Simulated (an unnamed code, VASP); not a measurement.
**SiO2 in VASP and in the unnamed code**

```
CELL_PARAMETERS angstrom
-4.47204 4.47204 2.61177
4.47204 -4.47204 2.61177
4.47204 4.47204 -2.61177
ATOMIC_POSITIONS crystal
Si 0.82433 0.82929 0.64620
Si 0.16959 0.82236 0.99661
Si 0.82669 0.18625 0.00598
Si 0.16963 0.17381 0.34943
O 0.00670 0.79708 0.79085
O 0.20778 0.00710 0.21232
O 0.79334 0.99524 0.79106
O 0.00668 0.21089 0.20916
O 0.99958 0.99965 0.49586
O 0.49580 0.00083 0.00279
O 0.99765 0.49366 0.99968
O 0.49814 0.49779 0.49793
```

Change from the starting cell: atoms moved at random, drawn with an rms of 0.05 Å.

Alike in both runs: task single point; functional PBE; k mesh 6 × 6 × 6; occupations fermi-dirac, width 0.05 eV; no spin polarisation.

|  | VASP | unnamed code |
| --- | --- | --- |
| version | VASP 6.6.1 | unnamed code |
| potentials or method | VASP PAW PBE potentials, release 64 (Si, O), cutoff 520 eV | all-electron LAPW, scalar-relativistic |

VASP gave:

```
gap on the k mesh at the Fermi level (eV)                     : 5.27
least direct gap on the mesh (eV)                             : 5.31
pressure (GPa)                                                : 4.9
traceless stress, the component that is largest in VASP (GPa) : -1.88
rms of the force components (eV/Å)                            : 1.586
```

Which values does the unnamed code return?

gap on the k mesh at the Fermi level (eV): 5.27; least direct gap on the mesh (eV): 5.32; pressure (GPa): 4.8; traceless stress, the component that is largest in VASP (GPa): -1.88; rms of the force components (eV/Å): 1.570.

Atom by atom the forces differ by 0.021 eV/Å (rms over components). The unnamed code ran all-electron here, and VASP with PAW potentials.

How long it took:

- unnamed code: 5.3 min of wall time on 8 threads of an Intel Xeon 6975P-C (Granite Rapids), started by `dft run input.yaml --threads 8 --pin off --max-ram 24576MiB --backend cpu --events-out ev --progress --plain --runs-dir out`.

Each run was timed once on a host shared with other jobs, which can slow it. A run may also have computed things that aren't shown. The unnamed code was a development build.
